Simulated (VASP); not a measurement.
# InCu2 (Pm) in VASP: single point with LDA

Aim: the single point of InCu2 with LDA.

All numbers are computed with VASP 6.6.1; they aren't measurements. Logs are shortened: lines on timing, memory, paths and dates and some standing lists are left out, and cuts for length are marked.

## 1. The cell of the first run

It takes space group Pm (No. 6, monoclinic). The conventional cell has a = 4.294 Å, b = 5.233 Å, c = 4.294 Å, α = 90.00°, β = 120.00°, γ = 90.00°. Within 3.2 Å of In (site symmetry m) lie 11 Cu at 2.41 to 2.87 Å. Within 3.3 Å of In (site symmetry m) lie 11 Cu at 2.48 to 2.80 Å. Within 3.3 Å of Cu (site symmetry m) lie 5 In at 2.48 to 2.62 Å and 6 Cu at 2.80 Å. Within 3.2 Å of Cu (site symmetry m) lie 5 In at 2.41 to 2.62 Å and 6 Cu at 2.80 Å. Within 3.5 Å of Cu (site symmetry 1) lie 8 Cu at 2.62 to 2.80 Å and 6 In at 2.74 to 2.87 Å.

## 2. Single point, LDA

INCAR

```
SYSTEM = InCu2
ALGO = Normal
EDIFF = 1E-7
ENCUT = 520
GGA = CA
ISIF = 2
ISMEAR = 1
LASPH = .True.
LCHARG = .True.
LELF = .True.
LREAL = .False.
LVHAR = .True.
LWAVE = .False.
NBANDS = 44
NELM = 80
PREC = Accurate
SIGMA = 0.1
```

KPOINTS

```
k-points
0
Gamma
  5 5 3
  0 0 0
```

POSCAR

```
InCu2
1.0
    4.2943000000      0.0000000000      0.0000000000
   -2.1471500000      3.7189728900      0.0000000000
    0.0000000000      0.0000000000      5.2328000000
In Cu
2 4
Direct
    0.3533333333      0.6666666667      0.7500000000
    0.6666666667      0.3333333333      0.2500000000
    0.3333333333      0.6666666667      0.2500000000
    0.6666666667      0.3333333333      0.7500000000
    0.0000000000      0.0000000000      0.0000000000
    0.0000000000      0.0000000000      0.5000000000
```

Potentials or basis: VASP PAW LDA potentials, release 64 (In_d, Cu).

Run with:

```console
$ cat potpaw_LDA.64/In_d/POTCAR potpaw_LDA.64/Cu/POTCAR > POTCAR
$ mpirun -np 1 vasp_std > vasp.out
```

OUTCAR:

```text
SYSTEM = InCu2
   EDIFF = 1E-7
   ENCUT = 520
   GGA = CA
   ISIF = 2
   ISMEAR = 1
   LASPH = .True.
   LREAL = .False.
   NELM = 80
   PREC = Accurate

 ion  position               nearest neighbor table
   1  0.353  0.667  0.750-   4 2.41   4 2.48   4 2.55   3 2.62   3 2.62   6 2.74   5 2.74   6 2.80
                             5 2.80   5 2.87   6 2.87   2 3.55   2 3.55   2 3.61   2 3.61   2 3.66
   2  0.667  0.333  0.250-   3 2.48   3 2.48   3 2.48   4 2.62   4 2.62   5 2.80   6 2.80   5 2.80
                             6 2.80   5 2.80   6 2.80   1 3.55   1 3.55   1 3.61   1 3.61   1 3.66
   3  0.333  0.667  0.250-   2 2.48   2 2.48   2 2.48   1 2.62   1 2.62
   4  0.667  0.333  0.750-   1 2.41   1 2.48   1 2.55   2 2.62   2 2.62
   5  0.000  0.000  0.000-   6 2.62   6 2.62   1 2.74   2 2.80   2 2.80   2 2.80   1 2.80   1 2.87

   6  0.000  0.000  0.500-   5 2.62   5 2.62   1 2.74   2 2.80   2 2.80   2 2.80   1 2.80   1 2.87

  LATTYP: Found a hexagonal cell.
 ALAT       =     4.2943000000
 C/A-ratio  =     1.2185455138

  Lattice vectors:

 A1 = (   4.2943000000,   0.0000000000,   0.0000000000)
 A2 = (  -2.1471500000,   3.7189728900,   0.0000000000)
 A3 = (   0.0000000000,   0.0000000000,   5.2328000000)

Analysis of symmetry for initial positions (statically):
=====================================================================
 Subroutine PRICEL returns:
 Original cell was already a primitive cell.

 Routine SETGRP: Setting up the symmetry group for a
 hexagonal supercell.

 Subroutine GETGRP returns: Found  2 space group operations
 (whereof  1 operations were pure point group operations)
 out of a pool of 24 trial point group operations.

The static configuration has the point symmetry C_1 .
 The point group associated with its full space group is C_1h.

Analysis of symmetry for dynamics (positions and initial velocities):
=====================================================================
 Subroutine PRICEL returns:
 Original cell was already a primitive cell.

 Routine SETGRP: Setting up the symmetry group for a
 hexagonal supercell.

 Subroutine GETGRP returns: Found  2 space group operations
 (whereof  1 operations were pure point group operations)
 out of a pool of 24 trial point group operations.

The dynamic configuration has the point symmetry C_1 .
 The point group associated with its full space group is C_1h.

 Subroutine INISYM returns: Found  2 space group operations
 (whereof  1 operations are pure point group operations),
 and found     1 'primitive' translations

----------------------------------------------------------------------------------------

                                     Primitive cell

  volume of cell :      83.5698

  direct lattice vectors                    reciprocal lattice vectors
     4.294300000  0.000000000  0.000000000     0.232866823  0.134445723  0.000000000
    -2.147150000  3.718972890  0.000000000     0.000000000  0.268891447  0.000000000
     0.000000000  0.000000000  5.232800000     0.000000000  0.000000000  0.191102278

  length of vectors
     4.294300000  4.294299999  5.232800000     0.268891446  0.268891447  0.191102278

  position of ions in fractional coordinates (direct lattice)
     0.353333333  0.666666667  0.750000000
     0.666666667  0.333333333  0.250000000
     0.333333333  0.666666667  0.250000000
     0.666666667  0.333333333  0.750000000
     0.000000000  0.000000000  0.000000000
     0.000000000  0.000000000  0.500000000

  ion indices of the primitive-cell ions
   primitive index   ion index
                 1           1
                 2           2
                 3           3
                 4           4
                 5           5
                 6           6

----------------------------------------------------------------------------------------

 KPOINTS: k-points

Automatic generation of k-mesh.
 Grid dimensions read from file:
 generate k-points for:    5    5    3

 Generating k-lattice:

  Cartesian coordinates                     Fractional coordinates (reciprocal lattice)
     0.046573365  0.026889145  0.000000000     0.200000000 -0.000000000  0.000000000
     0.000000000  0.053778289  0.000000000     0.000000000  0.200000000  0.000000000
     0.000000000  0.000000000  0.063700759     0.000000000  0.000000000  0.333333333

  Length of vectors
     0.053778289  0.053778289  0.063700759

  Shift w.r.t. Gamma in fractional coordinates (k-lattice)
     0.000000000  0.000000000  0.000000000

 Subroutine IBZKPT returns following result:
 ===========================================

 Found     26 irreducible k-points:

 Following reciprocal coordinates:
            Coordinates               Weight
  0.000000  0.000000  0.000000      1.000000
  0.200000  0.000000  0.000000      2.000000
  0.000000  0.200000  0.000000      2.000000
 -0.200000  0.200000  0.000000      2.000000
  0.400000 -0.000000  0.000000      2.000000
  0.000000  0.400000  0.000000      2.000000
[... 16 lines left out ...]
 -0.400000  0.200000  0.333333      4.000000
  0.400000  0.200000  0.333333      4.000000
 [... further k-points ...]
   k-points           NKPTS =     26   k-points in BZ     NKDIM =     26   number of bands    NBANDS=     44
   number of dos      NEDOS =    301   number of ions     NIONS =      6
   total plane-waves  NPLWV =  40960
   dimension x,y,z NGX =    32 NGY =   32 NGZ =   40
   dimension x,y,z NGXF=    64 NGYF=   64 NGZF=   80
   ions per type =               2   4
   NGX,Y,Z   is equivalent  to a cutoff of  12.39, 12.39, 12.71 a.u.
   NGXF,Y,Z  is equivalent  to a cutoff of  24.78, 24.78, 25.42 a.u.
 SYSTEM =  InCu2
   PREC   = accura    normal or accurate (medium, high low for compatibility)
   ISTART =      0    job   : 0-new  1-cont  2-samecut
   ICHARG =      2    charge: 1-file 2-atom 10-const
   ISPIN  =      1    spin polarized calculation?
   LNONCOLLINEAR =      F non collinear calculations
   LSORBIT =      F    spin-orbit coupling
   LASPH  =      T    aspherical Exc in radial PAW
   ENCUT  =  520.0 eV  38.22 Ry    6.18 a.u.   7.98  7.98  9.73*2*pi/ulx,y,z
   NELM   =     80;   NELMIN=  2; NELMDL= -5     # of ELM steps
   EDIFF  = 0.1E-06   stopping-criterion for ELM
   LREAL  =      F    real-space projection
   EDIFFG = 0.1E-05   stopping-criterion for IOM
   NSW    =      0    number of steps for IOM
   IBRION =     -1    ionic relax: 0-MD 1-quasi-New 2-CG
   NFREE  =      0    steps in history (QN), initial steepest desc. (CG)
   ISIF   =      2    stress and relaxation
   ISYM   =      2    0-nonsym 1-usesym 2-fastsym
   POTIM  = 0.5000    time-step for ionic-motion
   TEBEG  =    0.0;   TEEND  =   0.0 temperature during run
   PSTRESS=    0.0 pullay stress
   NELECT =      70.0000    total number of electrons
   NUPDOWN=      -1.0000    fix difference up-down
   EMIN   =  10.00;   EMAX   =-10.00  energy-range for DOS
   EFERMI =   0.00;   METHOD = LEGACY
   ISMEAR =     1;   SIGMA  =   0.10  broadening in eV -4-tet -1-fermi 0-gaus
   EFERMI_NEDOS =   21; number of points for ismear=-14 and -15
   IALGO  =     38    algorithm
   IMIX   =      4    mixing-type and parameters
     AMIX     =   0.40;   BMIX     =  1.00
     AMIX_MAG =   1.60;   BMIX_MAG =  1.00
  volume/ion in A,a.u.               =      13.93        93.99
  Fermi-wavevector in a.u.,A,eV,Ry     =   1.543208  2.916239 32.402132  2.381489
  Thomas-Fermi vector in A             =   2.648903
   LORBIT       =      0    0 simple, 1 ext, 2 COOP (PROOUT), +10 PAW based schemes
   GGA     = CA    functional components
   LHFCALC =     F    Hartree Fock is set to
   AEXX    =    0.0000 exact exchange contribution
   IVDW    =     0    specifies the selected vdW correction
   LEPSILON=     F    determine dielectric tensor
   LRPA    =     F    only Hartree local field effects (RPA)
 non-spin polarized calculation
 Methfessel and Paxton  Order N= 1 SIGMA  =   0.10
  energy-cutoff  :      520.00
  volume of cell :       83.57
 maximum number of plane-waves:      2258
   NGX = 15   NGY = 15   NGZ = 19

 number of electron      70.0000035 magnetization

 Free energy of the ion-electron system (eV)
  ---------------------------------------------------
  ext. energy  EPLUGINS =         0.00000000
  ---------------------------------------------------
  free energy    TOTEN  =       -24.85199873 eV

  energy without entropy =      -24.84677371  energy(sigma->0) =      -24.85025706

 E-fermi :  10.0255     XC(G=0): -12.7939

 val. band max:       10.0144034629   @ k =   0.0000   0.2000   0.3333
 cond. band min:      10.0384970778   @ k =   0.2000   0.0000   0.3333
 fundamental gap:      0.0240936149
 Fermi energy:        10.0255391171

 k-point     1 :       0.0000    0.0000    0.0000
  band No.  band energies     occupation
      1      -5.2899      2.00000
      2      -5.1787      2.00000
      3      -5.1606      2.00000
      4      -5.1402      2.00000
      5      -5.1335      2.00000
      6      -5.1287      2.00000
[... 36 lines left out ...]
     43      16.4828      0.00000
     44      16.6092      0.00000

 k-point     2 :       0.2000    0.0000    0.0000
  band No.  band energies     occupation
      1      -5.2863      2.00000
      2      -5.1888      2.00000
      3      -5.1788      2.00000
      4      -5.1389      2.00000
      5      -5.1264      2.00000
      6      -5.1163      2.00000
[... 36 lines left out ...]
     43      15.7095      0.00000
     44      16.2543      0.00000

 k-point     3 :       0.0000    0.2000    0.0000
  band No.  band energies     occupation
      1      -5.2812      2.00000
      2      -5.1845      2.00000
      3      -5.1829      2.00000
      4      -5.1453      2.00000
      5      -5.1317      2.00000
      6      -5.1216      2.00000
[... 976 lines left out ...]
     43      17.0069      0.00000
     44      17.4655      0.00000

 k-point    24 :       0.4000    0.2000    0.3333
  band No.  band energies     occupation
      1      -5.2180      2.00000
      2      -5.1791      2.00000
      3      -5.1643      2.00000
      4      -5.1560      2.00000
      5      -5.1256      2.00000
      6      -5.1003      2.00000
[... 36 lines left out ...]
     43      17.7873      0.00000
     44      19.0968      0.00000

 [... further k-points ...]

------------------------ aborting loop because EDIFF is reached ----------------------------------------

  FORCE on cell =-STRESS in cart. coord.  units (eV):
  Direction    XX          YY          ZZ          XY          YZ          ZX
  --------------------------------------------------------------------------------------
  -------------------------------------------------------------------------------------
  Total        2.3340413      2.2196047     -0.9028021     -0.8723642      0.0000000      0.0000000
  in kB       44.7475838     42.5536365    -17.3082681    -16.7247214      0.0000000      0.0000000
  external PRESSURE =      23.3309841 kB  Pullay stress =       0.0000000 kB

 VOLUME and BASIS-vectors are now :
 -----------------------------------------------------------------------------
  energy-cutoff  :      520.00
  volume of cell :       83.57
      direct lattice vectors                 reciprocal lattice vectors
     4.294300000  0.000000000  0.000000000     0.232866823  0.134445723  0.000000000
    -2.147150000  3.718972890  0.000000000     0.000000000  0.268891447  0.000000000
     0.000000000  0.000000000  5.232800000     0.000000000  0.000000000  0.191102278

 POSITION                                       TOTAL-FORCE (eV/Angst)
 -----------------------------------------------------------------------------------
      0.08589      2.47932      3.92460        -0.844549      0.055420      0.000000
      2.14715      1.23966      1.30820         0.031453     -0.000056      0.000000
     -0.00000      2.47932      1.30820        -0.072488     -0.003372      0.000000
      2.14715      1.23966      3.92460         0.650326     -0.082548      0.000000
      0.00000      0.00000      0.00000         0.117629      0.015278      0.014147
      0.00000      0.00000      2.61640         0.117629      0.015278     -0.014147
 -----------------------------------------------------------------------------------
    total drift:                               -0.000362     -0.000149     -0.000000

  FREE ENERGIE OF THE ION-ELECTRON SYSTEM (eV)
  ---------------------------------------------------
  free  energy   TOTEN  =       -24.8519987299 eV

  energy  without entropy=      -24.8467737122  energy(sigma->0) =      -24.85025706
```

It took 1.7 min on 1 thread of Intel Xeon Platinum 8375C at 2.90GHz (Ice Lake), shared host; peak memory 0.21 GiB.

Results:

```
Free energy            : -24.8520 eV
Pressure               : 2.3 GPa
Largest force          : 0.846 eV/Å
Band gap on the k mesh : zero (bands 35 and 36 overlap by 3.39 eV)
```

Forces on the atoms (eV/Å):
```
In  -0.845  0.055  0.000
In   0.031  0.000  0.000
Cu  -0.072 -0.003  0.000
Cu   0.650 -0.083  0.000
Cu   0.118  0.015  0.014
Cu   0.118  0.015 -0.014
```

Caveat: the k points lie up to 0.40 Å⁻¹ apart, too coarse for converged energies and pressures of a metal; spin-orbit coupling is left out, which moves the levels of the heavy elements.
